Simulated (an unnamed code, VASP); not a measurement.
# PtSe2: VASP beside the unnamed code

```
Pt Se
1.0
     3.55491    0.00000    0.00000
    -1.77745    3.07864    0.00000
     0.00000    0.00000   32.00000
Pt Se
1 2
Cartesian
  0.0000 0.0000 16.0000
  0.0000 2.0524 17.5184
  0.0000 2.0524 14.4816
```

Alike in both runs: functional PBE; dispersion D3(BJ); k mesh 9 × 9 × 1; occupations gaussian, width 0.1 eV; no spin polarisation.

The unnamed code relaxed the structure, and its values are those at the end. VASP's run is a single point on that final structure, the one shown.

```csv
,VASP,unnamed code
version,VASP 6.6.1,unnamed code
potentials or method,"VASP PAW PBE potentials, release 64 (Pt, Se), cutoff 400 eV","scalar-relativistic, plane waves, PAW"
valence electrons in the cell,22,50
```

|  | VASP | unnamed code | unnamed code less VASP |
| --- | --- | --- | --- |
| gap on the k mesh at the Fermi level (eV) | none | none | - |
| rms of the force components (eV/Å) | 0.002 | 0.004 | +0.0016 |

A gap of «none» marks a metal or a gap that the smearing closes. VASP's potentials hold 22 valence electrons a cell and the unnamed code's 50, so a difference there can come from the potentials and not from the codes.

Spin-orbit coupling is off throughout.

How long it took:

|  | VASP | unnamed code |
| --- | --- | --- |
| wall time | not given | 73 s |
| run on | 1 core | 2 threads |
| processor | Intel Xeon 8259CL | AMD EPYC (Zen 3) |
| launch command | `mpirun -np 1 vasp_std > vasp.out` | `dft run input.yaml --threads 2 --pin off --max-ram 5120MiB --backend cpu --events-out ev --progress --plain --runs-dir out` |

Each run was timed once on a shared host, so it is rough. The unnamed code's time covers its whole relaxation, of 6 steps. The unnamed code was a development build.
